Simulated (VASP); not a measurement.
# GaN (P6_3mc) in VASP: single point with r2SCAN

Aim: the single point of GaN with r2SCAN.

All numbers are computed with VASP 6.6.1; they aren't measurements. Logs are shortened: lines on timing, memory, paths and dates and some standing lists are left out, and cuts for length are marked.

## Step 1: The cell of the first run

It takes space group P6_3mc (No. 186, hexagonal). The conventional cell has a = 3.151 Å, b = 3.151 Å, c = 5.208 Å, α = 90.00°, β = 90.00°, γ = 120.00°. Within 2.6 Å of Ga (site symmetry 3m) lie 4 N at 1.93 to 1.95 Å. Within 2.6 Å of N (site symmetry 3m) lie 4 Ga at 1.93 to 1.95 Å.

## Step 2: Single point, r2SCAN

The input, POSCAR:

```
GaN
1.0
    3.1512880201      0.0000000000      0.0000000000
   -1.5756440100      2.7290954800      0.0000000000
    0.0000000000      0.0000000000      5.2082292244
Ga N
2 2
Direct
    0.3333333333      0.6666666667      0.0013576757
    0.6666666667      0.3333333333      0.5013576757
    0.3333333333      0.6666666667      0.3756423243
    0.6666666667      0.3333333333      0.8756423243
```

The input, INCAR.step1:

```
ALGO = Normal
EDIFF = 1E-5
ENCUT = 1460
GGA = PE
GGA_COMPAT = F
ISMEAR = 0
LASPH = T
LCHARG = F
LREAL = F
LWAVE = T
NBANDS = 26
NELM = 120
PREC = Accurate
SIGMA = 0.01
```

The input, INCAR.step2:

```
ALGO = Normal
EDIFF = 1E-6
ENCUT = 1460
GGA_COMPAT = F
ISIF = 2
ISMEAR = 0
ISTART = 1
LASPH = T
LCHARG = T
LELF = T
LMIXTAU = T
LREAL = F
LVHAR = T
LWAVE = F
METAGGA = R2SCAN
NBANDS = 26
NELM = 120
PREC = Accurate
SIGMA = 0.01
```

The input, KPOINTS:

```
k-points
0
Gamma
  8 8 5
```

Potentials or basis: VASP PAW PBE potentials, release 64 (Ga_d, N_h).

The run is started by

```
$ cat potpaw_PBE.64/Ga_d/POTCAR potpaw_PBE.64/N_h/POTCAR > POTCAR
$ cp INCAR.step1 INCAR
$ mpirun -np 1 vasp_std > vasp.out
$ cp INCAR.step2 INCAR
$ mpirun -np 1 vasp_std > vasp.out
```

OUTCAR:

```text
EDIFF = 1E-6
   ENCUT = 1460
   ISIF = 2
   ISMEAR = 0
   ISTART = 1
   LASPH = T
   LREAL = F
   METAGGA = R2SCAN
   NELM = 120
   PREC = Accurate

 ion  position               nearest neighbor table
   1  0.333  0.667  0.001-   4 1.93   4 1.93   4 1.93   3 1.95
   2  0.667  0.333  0.501-   3 1.93   3 1.93   3 1.93   4 1.95
   3  0.333  0.667  0.376-   2 1.93   2 1.93   2 1.93   1 1.95
   4  0.667  0.333  0.876-   1 1.93   1 1.93   1 1.93   2 1.95

  LATTYP: Found a hexagonal cell.
 ALAT       =     3.1512880201
 C/A-ratio  =     1.6527303094

  Lattice vectors:

 A1 = (   3.1512880201,   0.0000000000,   0.0000000000)
 A2 = (  -1.5756440100,   2.7290954800,   0.0000000000)
 A3 = (   0.0000000000,   0.0000000000,   5.2082292244)

Analysis of symmetry for initial positions (statically):
=====================================================================
 Subroutine PRICEL returns:
 Original cell was already a primitive cell.

 Routine SETGRP: Setting up the symmetry group for a
 hexagonal supercell.

 Subroutine GETGRP returns: Found 12 space group operations
 (whereof  6 operations were pure point group operations)
 out of a pool of 24 trial point group operations.

The static configuration has the point symmetry C_3v.
 The point group associated with its full space group is C_6v.

Analysis of symmetry for dynamics (positions and initial velocities):
=====================================================================
 Subroutine PRICEL returns:
 Original cell was already a primitive cell.

 Routine SETGRP: Setting up the symmetry group for a
 hexagonal supercell.

 Subroutine GETGRP returns: Found 12 space group operations
 (whereof  6 operations were pure point group operations)
 out of a pool of 24 trial point group operations.

The dynamic configuration has the point symmetry C_3v.
 The point group associated with its full space group is C_6v.

 Subroutine INISYM returns: Found 12 space group operations
 (whereof  6 operations are pure point group operations),
 and found     1 'primitive' translations

----------------------------------------------------------------------------------------

                                     Primitive cell

  volume of cell :      44.7916

  direct lattice vectors                    reciprocal lattice vectors
     3.151288020  0.000000000  0.000000000     0.317330562  0.183210886  0.000000000
    -1.575644010  2.729095480  0.000000000     0.000000000  0.366421771  0.000000000
     0.000000000  0.000000000  5.208229224     0.000000000  0.000000000  0.192003838

  length of vectors
     3.151288020  3.151288020  5.208229224     0.366421771  0.366421771  0.192003838

  position of ions in fractional coordinates (direct lattice)
     0.333333333  0.666666667  0.001357676
     0.666666667  0.333333333  0.501357676
     0.333333333  0.666666667  0.375642324
     0.666666667  0.333333333  0.875642324

  ion indices of the primitive-cell ions
   primitive index   ion index
                 1           1
                 2           2
                 3           3
                 4           4

----------------------------------------------------------------------------------------

 KPOINTS: k-points

Automatic generation of k-mesh.
 Grid dimensions read from file:
 generate k-points for:    8    8    5

 Generating k-lattice:

  Cartesian coordinates                     Fractional coordinates (reciprocal lattice)
     0.039666320  0.022901361  0.000000000     0.125000000  0.000000000  0.000000000
     0.000000000  0.045802721  0.000000000     0.000000000  0.125000000  0.000000000
     0.000000000  0.000000000  0.038400768     0.000000000  0.000000000  0.200000000

  Length of vectors
     0.045802721  0.045802721  0.038400768

  Shift w.r.t. Gamma in fractional coordinates (k-lattice)
     0.000000000  0.000000000  0.000000000

 Subroutine IBZKPT returns following result:
 ===========================================

 Found     30 irreducible k-points:

 Following reciprocal coordinates:
            Coordinates               Weight
  0.000000  0.000000  0.000000      1.000000
  0.125000  0.000000  0.000000      6.000000
  0.250000  0.000000  0.000000      6.000000
  0.375000  0.000000  0.000000      6.000000
  0.500000  0.000000  0.000000      3.000000
  0.125000  0.125000  0.000000      6.000000
[... 16 lines left out ...]
  0.250000  0.000000  0.400000     12.000000
  0.375000  0.000000  0.400000     12.000000
 [... further k-points ...]
   k-points           NKPTS =     30   k-points in BZ     NKDIM =     30   number of bands    NBANDS=     26
   number of dos      NEDOS =    301   number of ions     NIONS =      4
   total plane-waves  NPLWV = 112000
   dimension x,y,z NGX =    40 NGY =   40 NGZ =   70
   dimension x,y,z NGXF=    80 NGYF=   80 NGZF=  140
   ions per type =               2   2
   NGX,Y,Z   is equivalent  to a cutoff of  21.10, 21.10, 22.34 a.u.
   NGXF,Y,Z  is equivalent  to a cutoff of  42.20, 42.20, 44.69 a.u.
 SYSTEM =  unknown system
   PREC   = accura    normal or accurate (medium, high low for compatibility)
   ISTART =      1    job   : 0-new  1-cont  2-samecut
   ICHARG =      0    charge: 1-file 2-atom 10-const
   ISPIN  =      1    spin polarized calculation?
   LNONCOLLINEAR =      F non collinear calculations
   LSORBIT =      F    spin-orbit coupling
   LASPH  =      T    aspherical Exc in radial PAW
   ENCUT  = 1460.0 eV 107.31 Ry   10.36 a.u.   9.82  9.82 16.23*2*pi/ulx,y,z
   NELM   =    120;   NELMIN=  2; NELMDL=  0     # of ELM steps
   EDIFF  = 0.1E-05   stopping-criterion for ELM
   LREAL  =      F    real-space projection
   EDIFFG = 0.1E-04   stopping-criterion for IOM
   NSW    =      0    number of steps for IOM
   IBRION =     -1    ionic relax: 0-MD 1-quasi-New 2-CG
   NFREE  =      0    steps in history (QN), initial steepest desc. (CG)
   ISIF   =      2    stress and relaxation
   ISYM   =      2    0-nonsym 1-usesym 2-fastsym
   POTIM  = 0.5000    time-step for ionic-motion
   TEBEG  =    0.0;   TEEND  =   0.0 temperature during run
   PSTRESS=    0.0 pullay stress
   NELECT =      36.0000    total number of electrons
   NUPDOWN=      -1.0000    fix difference up-down
   EMIN   =  10.00;   EMAX   =-10.00  energy-range for DOS
   EFERMI =   0.00;   METHOD = LEGACY
   ISMEAR =     0;   SIGMA  =   0.01  broadening in eV -4-tet -1-fermi 0-gaus
   EFERMI_NEDOS =   21; number of points for ismear=-14 and -15
   IALGO  =     38    algorithm
   IMIX   =      4    mixing-type and parameters
     AMIX     =   0.40;   BMIX     =  1.00
     AMIX_MAG =   1.60;   BMIX_MAG =  1.00
  volume/ion in A,a.u.               =      11.20        75.57
  Fermi-wavevector in a.u.,A,eV,Ry     =   1.522101  2.876353 31.521845  2.316790
  Thomas-Fermi vector in A             =   2.630726
   LORBIT       =      0    0 simple, 1 ext, 2 COOP (PROOUT), +10 PAW based schemes
   METAGGA = R2SCAN    functional components
   LHFCALC =     F    Hartree Fock is set to
   AEXX    =    0.0000 exact exchange contribution
   IVDW    =     0    specifies the selected vdW correction
   LEPSILON=     F    determine dielectric tensor
   LRPA    =     F    only Hartree local field effects (RPA)
 non-spin polarized calculation
 Gauss-broadening in eV      SIGMA  =   0.01
  energy-cutoff  :     1460.00
  volume of cell :       44.79
 maximum number of plane-waves:      5692
 NGX is ok and might be reduce to    40

 number of electron      36.0000000 magnetization

 Free energy of the ion-electron system (eV)
  ---------------------------------------------------
  ext. energy  EPLUGINS =         0.00000000
  ---------------------------------------------------
  free energy    TOTEN  =       -43.80958175 eV

  energy without entropy =      -43.80958175  energy(sigma->0) =      -43.80958175

 E-fermi :   5.7007     XC(G=0): -12.7479

 val. band max:        5.6036893684   @ k =   0.0000   0.0000   0.0000
 cond. band min:       7.9896535593   @ k =   0.0000   0.0000   0.0000
 fundamental gap:      2.3859641908
 Fermi energy:         5.7007003853

 k-point     1 :       0.0000    0.0000    0.0000
  band No.  band energies     occupation
      1     -11.3757      2.00000
      2     -10.3337      2.00000
      3      -8.2754      2.00000
      4      -8.2554      2.00000
      5      -8.2554      2.00000
      6      -8.1857      2.00000
[... 18 lines left out ...]
     25      18.2764      0.00000
     26      18.2764      0.00000

 k-point     2 :       0.1250    0.0000    0.0000
  band No.  band energies     occupation
      1     -11.2172      2.00000
      2     -10.2857      2.00000
      3      -8.2556      2.00000
      4      -8.2312      2.00000
      5      -8.2068      2.00000
      6      -8.1636      2.00000
[... 18 lines left out ...]
     25      17.6890      0.00000
     26      18.6100      0.00000

 k-point     3 :       0.2500    0.0000    0.0000
  band No.  band energies     occupation
      1     -10.8331      2.00000
      2     -10.1893      2.00000
      3      -8.2111      2.00000
      4      -8.1865      2.00000
      5      -8.1149      2.00000
      6      -8.0725      2.00000
[... 18 lines left out ...]
     25      17.9121      0.00000
     26      19.0794      0.00000

 k-point     4 :       0.3750    0.0000    0.0000
  band No.  band energies     occupation
      1     -10.4704      2.00000
      2     -10.1230      2.00000
      3      -8.1918      2.00000
      4      -8.1655      2.00000
      5      -8.0634      2.00000
      6      -7.9996      2.00000
[... 18 lines left out ...]
     25      18.4263      0.00000
     26      19.7384      0.00000

 k-point     5 :       0.5000    0.0000    0.0000
  band No.  band energies     occupation
      1     -10.3336      2.00000
      2     -10.1071      2.00000
      3      -8.1933      2.00000
      4      -8.1631      2.00000
      5      -8.0483      2.00000
      6      -8.0059      2.00000
[... 18 lines left out ...]
     25      18.8824      0.00000
     26      19.9609      0.00000

 k-point     6 :       0.1250    0.1250    0.0000
  band No.  band energies     occupation
      1     -10.9449      2.00000
      2     -10.2146      2.00000
      3      -8.2153      2.00000
      4      -8.2035      2.00000
      5      -8.1305      2.00000
      6      -8.1262      2.00000
[... 427 lines left out ...]
 k-point    21 :       0.0000    0.0000    0.4000
  band No.  band energies     occupation
      1     -10.9607      2.00000
      2     -10.6240      2.00000
      3      -8.2391      2.00000
      4      -8.2391      2.00000
      5      -8.2175      2.00000
      6      -8.2175      2.00000
[... 18 lines left out ...]
     25      17.2170      0.00000
     26      17.2170      0.00000

 k-point    22 :       0.1250    0.0000    0.4000
  band No.  band energies     occupation
      1     -10.8346      2.00000
      2     -10.5347      2.00000
      3      -8.2220      2.00000
      4      -8.2106      2.00000
      5      -8.1990      2.00000
      6      -8.1862      2.00000
[... 18 lines left out ...]
     25      17.1037      0.00000
     26      17.6291      0.00000

 k-point    23 :       0.2500    0.0000    0.4000
  band No.  band energies     occupation
      1     -10.5467      2.00000
      2     -10.3426      2.00000
      3      -8.1911      2.00000
      4      -8.1606      2.00000
      5      -8.1487      2.00000
      6      -8.1133      2.00000
[... 18 lines left out ...]
     25      17.8330      0.00000
     26      18.4935      0.00000

 k-point    24 :       0.3750    0.0000    0.4000
  band No.  band energies     occupation
      1     -10.3002      2.00000
      2     -10.1920      2.00000
      3      -8.1933      2.00000
      4      -8.1542      2.00000
      5      -8.1039      2.00000
      6      -8.0504      2.00000
[... 18 lines left out ...]
     25      18.0927      0.00000
     26      19.1610      0.00000

 [... further k-points ...]

------------------------ aborting loop because EDIFF is reached ----------------------------------------

  FORCE on cell =-STRESS in cart. coord.  units (eV):
  Direction    XX          YY          ZZ          XY          YZ          ZX
  --------------------------------------------------------------------------------------
  -------------------------------------------------------------------------------------
  Total        1.6121917      1.6121917      0.3002412      0.0000000      0.0000000      0.0000000
  in kB       57.6673959     57.6673959     10.7394959      0.0000000      0.0000000      0.0000000
  external PRESSURE =      42.0247625 kB  Pullay stress =       0.0000000 kB

 VOLUME and BASIS-vectors are now :
 -----------------------------------------------------------------------------
  energy-cutoff  :     1460.00
  volume of cell :       44.79
      direct lattice vectors                 reciprocal lattice vectors
     3.151288020  0.000000000  0.000000000     0.317330562  0.183210886  0.000000000
    -1.575644010  2.729095480  0.000000000     0.000000000  0.366421771  0.000000000
     0.000000000  0.000000000  5.208229224     0.000000000  0.000000000  0.192003838

 POSITION                                       TOTAL-FORCE (eV/Angst)
 -----------------------------------------------------------------------------------
     -0.00000      1.81940      0.00707        -0.000000      0.000000      0.005123
      1.57564      0.90970      2.61119         0.000000     -0.000000      0.005123
     -0.00000      1.81940      1.95643        -0.000000      0.000000     -0.005123
      1.57564      0.90970      4.56055         0.000000     -0.000000     -0.005123
 -----------------------------------------------------------------------------------
    total drift:                               -0.000000      0.000000     -0.003097

  FREE ENERGIE OF THE ION-ELECTRON SYSTEM (eV)
  ---------------------------------------------------
  free  energy   TOTEN  =       -43.8095817526 eV

  energy  without entropy=      -43.8095817526  energy(sigma->0) =      -43.80958175
```

It took 8.2 min on 1 thread of Intel Xeon Platinum 8259CL at 2.50GHz (Skylake/Cascade Lake), shared host; peak memory 0.45 GiB.

What came out:

| Item | Value |
| --- | --- |
| Free energy | -43.8096 eV |
| Pressure | 4.2 GPa |
| Largest force | 0.005 eV/Å |
| Band gap on the k mesh | 2.39 eV |

Forces in eV/Å, atoms in the order of the input:
```
Ga   0.000  0.000  0.005
Ga   0.000  0.000  0.005
N    0.000  0.000 -0.005
N    0.000  0.000 -0.005
```

Stress tensor (GPa, compression positive):
```
5.77 0.00 0.00
0.00 5.77 0.00
0.00 0.00 1.07
```

Caveat: the cell stands under pressure; the PAW data sets were made with another functional, which shifts forces and pressure a little.
